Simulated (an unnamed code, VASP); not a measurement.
## Two plane-wave programs on MgSe

```xyz
2
Lattice="0.0000 2.9388 2.9388 2.9388 0.0000 2.9388 2.9388 2.9388 0.0000" Properties=species:S:1:pos:R:3 pbc="T T T"
Mg    0.0000    0.0000    0.0000
Se    1.4694    1.4694    1.4694
```

Alike in both runs: task single point; functional HSE06; k mesh 4 × 4 × 4; no spin polarisation.

```csv
,VASP,unnamed code
version,VASP 6.6.1,unnamed code
potentials or method,"VASP PAW PBE potentials, release 64 (Mg, Se), cutoff 520 eV","scalar-relativistic, plane waves, PAW"
occupations,"gaussian, width 0.01 eV",fixed
valence electrons in the cell,8,26
```

The unnamed code gave:

```
gap on the k mesh at the Fermi level (eV) : 3.80
least direct gap on the mesh (eV)         : 3.80
```

Question: Which values does VASP return?

Answer: gap on the k mesh at the Fermi level (eV): 3.78; least direct gap on the mesh (eV): 3.78.

VASP's potentials hold 8 valence electrons a cell and the unnamed code's 26, so a difference there can come from the potentials and not from the codes.

The k mesh is coarse, so the values compare programs but aren't converged.

Time and hardware:

- unnamed code: 7.2 s of wall time on 4 threads of an Intel Xeon Platinum 8488C (Sapphire Rapids), started by `dft run input.yaml --threads 4 --pin off --max-ram 10240MiB --backend cpu --events-out ev --progress --plain --runs-dir out`.

Each time is that of a single run on a shared host, so it is rough. A time includes anything else that the run computed. The unnamed code was a development build.
